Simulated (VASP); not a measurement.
A run of VASP 6.6.1 is set up as follows.

The input INCAR:

```
PREC = Accurate ; ENCUT = 400
EDIFF = 1E-6 ; ISMEAR = 0
SIGMA = 0.03 ; LREAL = F
LASPH = T ; NELM = 120
ALGO = Normal ; ISIF = 2
LWAVE = F ; LCHARG = F
LDIPOL = T ; IDIPOL = 3
DIPOL = 0.5 0.5 0.500 ; GGA = PE
NBANDS = 30 ; GGA_COMPAT = F
NELMDL = -8
```

KPOINTS

```
regular mesh
0
Gamma
  9 9 1
```

The input POSCAR:

```
Si3HS
1.0
    3.8678605183      0.0000000000      0.0000000000
   -1.9339302089      3.3496655082      0.0000000000
    0.0000000000      0.0000000000     25.8057463658
Si S H
6 2 2
Direct
    0.0109776094      0.0059088941      0.3626802498
    0.6770431911      0.3389579309      0.3929591474
    0.6667386019      0.3333663154      0.4847027602
    0.3332663478      0.6666371739      0.5152974967
    0.3229608373      0.6610440272      0.6070409241
   -0.0109737418     -0.0059070035      0.6373192386
   -0.0588632769     -0.0299267962      0.7211784299
    0.0588568285      0.0299226475      0.2788216645
    0.3419197654      0.1698658442      0.7298877587
   -0.3419261626     -0.1698690334      0.2701123300
```

Potentials or basis: VASP PAW PBE potentials, release 64 (Si, S, H).

The run is started by

```console
$ cat potpaw_PBE.64/Si/POTCAR potpaw_PBE.64/S/POTCAR potpaw_PBE.64/H/POTCAR > POTCAR
$ mpirun -np 1 vasp_std > vasp.out
```

**Question.** Predict the band gap on the k mesh.

**Answer.** 0.75 eV, indirect (least direct gap 1.28 eV).

**Question.** Estimate the largest force.

**Answer.** 0.041 eV/Å.

Forces on the atoms (eV/Å):
```
Si   0.000  0.002 -0.014
Si  -0.002 -0.005 -0.005
Si   0.000  0.002 -0.005
Si   0.000 -0.002  0.005
Si   0.002  0.005  0.005
Si   0.000 -0.002  0.014
S    0.034  0.019 -0.015
S   -0.034 -0.019  0.015
H   -0.034 -0.019 -0.009
H    0.034  0.019  0.009
```

Cost: the PBE single point behind this (10 atoms in its input) took 19 min of wall time on one MPI rank of AMD EPYC 7R13. The host was shared with other jobs.
